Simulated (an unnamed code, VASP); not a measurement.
Two plane-wave programs on Zn

```
Zn
1.0
     2.56695    0.00000    0.00000
    -1.28347    2.22304    0.00000
     0.00000    0.00000    9.53699
Zn
4
Cartesian
  -1.2835 2.2230 0.0000
  0.0000 0.0000 4.7685
  0.0000 1.4820 2.3842
  1.2835 0.7410 7.1527
```

Alike in both runs: functional LDA; k mesh 13 × 13 × 4; occupations fermi-dirac, width 0.1 eV; no spin polarisation.

The unnamed code relaxed the structure, and its values are those at the end. VASP's run is a single point on that final structure, the one shown.

|  | VASP | unnamed code |
| --- | --- | --- |
| version | VASP 6.6.1 | unnamed code |
| potentials or method | VASP PAW LDA potentials, release 64 (Zn) | plane waves (420 eV) with PAW, scalar-relativistic |
| plane-wave cutoff (eV) | 520 | 420 |
| valence electrons in the cell | 48 | 48 |

```tsv
	VASP	unnamed code	unnamed code less VASP
pressure (GPa)	0.7	0.0	-0.69
```

The unnamed code warns that its potentials were made for another functional, while VASP's fit it. LDA's correlation is that of Perdew and Zunger in VASP and of Perdew and Wang (1992) in the unnamed code.

How long it took:

|  | unnamed code | VASP |
| --- | --- | --- |
| wall time | 21 s | not given |
| run on | 2 threads | 1 core |
| processor | Intel Xeon 6975P-C (Granite Rapids) | Intel Xeon Platinum 8259CL (Skylake/Cascade Lake) |
| launch command | `dft run input.yaml --threads 2 --pin off --max-ram 5120MiB --backend cpu --events-out ev --progress --plain --runs-dir out` | `mpirun -np 1 vasp_std > vasp.out` |

Each run was timed once on a host shared with other jobs, which can slow it. The unnamed code's time covers its whole relaxation, of 10 steps. The unnamed code was a development build.
